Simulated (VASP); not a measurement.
TiP:

```
Ti P
1.0
     0.00000    2.77530    2.77530
     2.77530    0.00000    2.77530
     2.77530    2.77530    0.00000
Ti P
1 1
Direct
  0.50000 0.50000 0.50000
  0.25000 0.25000 0.25000
```

Base run:

- Program: VASP 6.6.1
- Functional: LDA
- Potentials or basis: VASP PAW LDA potentials, release 64 (Ti_sv, P)
- Cutoff: 500 eV
- k mesh: 8 × 8 × 8
- Occupations: fermi-dirac, width 0.05 eV
- Spin: no spin polarisation

Its results: band gap on the k mesh zero (an odd number of electrons rules out a gap without spin polarisation); pressure -5.0 GPa.

Q: The run is repeated on the same cell with these changes: hubbard terms from none to Ti d U = 1.0 eV. What comes out?

A: Band gap on the k mesh zero (an odd number of electrons rules out a gap without spin polarisation); pressure -4.2 GPa.

Caveats: the cell stands under tension; an odd number of electrons without spin polarisation forces a metal; a magnetic or distorted state may lie lower; U without spin polarisation on a metal has little footing (at least some runs); the U is typed as a test and isn't derived for this compound (at least some runs).

Wall times with 2 atoms in the input: LDA+U single point, 20 s on one MPI rank of Intel Xeon (Emerald Rapids); LDA single point, 24 s on one MPI rank of Intel Xeon 8481C. Launch command: `mpirun -np 1 vasp_std > vasp.out`. This isn't a like-for-like benchmark. The hosts were shared with other jobs, which can slow a run.
